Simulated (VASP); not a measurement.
Crystal: SiO2.

```
CELL_PARAMETERS angstrom
-0.05459 -0.00367 4.71817
6.20837 -0.04182 -0.06976
-0.04182 6.17441 -0.00469
ATOMIC_POSITIONS crystal
Si 0.74093 0.34378 0.01058
Si 0.24779 0.65053 0.00732
Si 0.00587 0.00946 0.34691
Si 0.50062 0.99282 0.66096
O 0.50481 0.51092 0.09907
O 0.98583 0.49896 0.88690
O 0.86777 0.19622 0.20323
O 0.63950 0.18832 0.80366
O 0.12110 0.80156 0.19791
O 0.37910 0.80998 0.79838
O 0.74825 0.89349 0.48843
O 0.25843 0.10396 0.49664
```

```yaml
Program: VASP 6.6.1
Task: relaxation of cell and atoms
Functional: PBE
Potentials_or_basis: VASP PAW PBE potentials, release 64 (Si, O)
Cutoff: 600 eV
k_mesh: 4 × 2 × 2
Occupations: gaussian, width 0.1 eV
Spin: no spin polarisation
```

At the start: pressure -4.2 GPa; volume 15.07 Å³/atom.

Q: How do energy, volume and symmetry change on relaxing?

A: Over 28 steps the energy falls by 65.6 meV/atom and the volume is 14.74 Å³/atom (-2.2 %); space group P1 (No. 1, to 0.1 Å) before, P4_122 (No. 91, to 0.1 Å).

The path:
| step | energy change (eV) | largest force (eV/Å) | pressure (GPa) | volume (Å³) |
| --- | --- | --- | --- | --- |
| 1 | 0.0000 | 5.4425 | -4.16 | 180.83 |
| 2 | 3.1724 | 20.4761 | 14.97 | 170.77 |
| 3 | -0.5826 | 1.3451 | -2.02 | 177.62 |
| 4 | -0.5838 | 1.1649 | -2.18 | 177.76 |
| 5 | -0.5648 | 2.4768 | 4.24 | 172.33 |
| 6 | -0.6855 | 0.8875 | 0.70 | 175.10 |
| 7 | -0.7261 | 1.0662 | 1.33 | 174.94 |
| 8 | -0.7340 | 0.6839 | 1.12 | 174.99 |
| 9 | -0.7673 | 0.5945 | -0.24 | 176.76 |
| 10 | -0.7683 | 0.4818 | -0.06 | 176.50 |
| 11 | -0.7724 | 0.6496 | -0.39 | 177.14 |
| 12 | -0.7778 | 0.2586 | -0.26 | 176.86 |
| 13 | -0.7805 | 0.2544 | 0.09 | 176.65 |
| 14 | -0.7811 | 0.1334 | -0.01 | 176.71 |
| 15 | -0.7836 | 0.1121 | 0.19 | 176.60 |
| 16 | -0.7839 | 0.1668 | 0.26 | 176.56 |
| 17 | -0.7851 | 0.1062 | 0.02 | 176.87 |
| 18 | -0.7852 | 0.0855 | 0.06 | 176.82 |
| 19 | -0.7854 | 0.0957 | -0.15 | 177.05 |
| 20 | -0.7856 | 0.0461 | -0.07 | 176.96 |
| 21 | -0.7859 | 0.0372 | -0.04 | 176.93 |
| 22 | -0.7859 | 0.0767 | -0.03 | 176.91 |
| 23 | -0.7861 | 0.0590 | -0.01 | 176.89 |
| 24 | -0.7864 | 0.0435 | 0.03 | 176.83 |
| 25 | -0.7864 | 0.0492 | 0.05 | 176.80 |
| 26 | -0.7865 | 0.0365 | 0.03 | 176.81 |
| 27 | -0.7866 | 0.0387 | 0.02 | 176.82 |
| 28 | -0.7866 | 0.0245 | -0.01 | 176.84 |

Final structure:
```
Si O
1.0
     0.00118   -0.00059    4.77051
     6.08591   -0.01399    0.00200
    -0.01426    6.09107   -0.00135
Si O
4 8
Direct
  0.74963 0.34651 0.00152
  0.24895 0.65346 0.99828
  0.00051 0.00168 0.34713
  0.50080 0.99832 0.65334
  0.49852 0.50065 0.09825
  0.99890 0.49888 0.90072
  0.87457 0.19989 0.20023
  0.62684 0.19259 0.80657
  0.12515 0.80729 0.19304
  0.37396 0.80097 0.80052
  0.75113 0.90035 0.49906
  0.25102 0.09940 0.50134
```

Caveat: the k points lie up to 0.52 Å⁻¹ apart in the final cell.

The PBE cell relaxation behind this (12 atoms in its input) took 15 min (wall time) on one MPI rank of Intel Xeon 6975P-C (Granite Rapids). Command: `mpirun -np 1 vasp_std > vasp.out`. The host was shared with other jobs, which can slow a run.
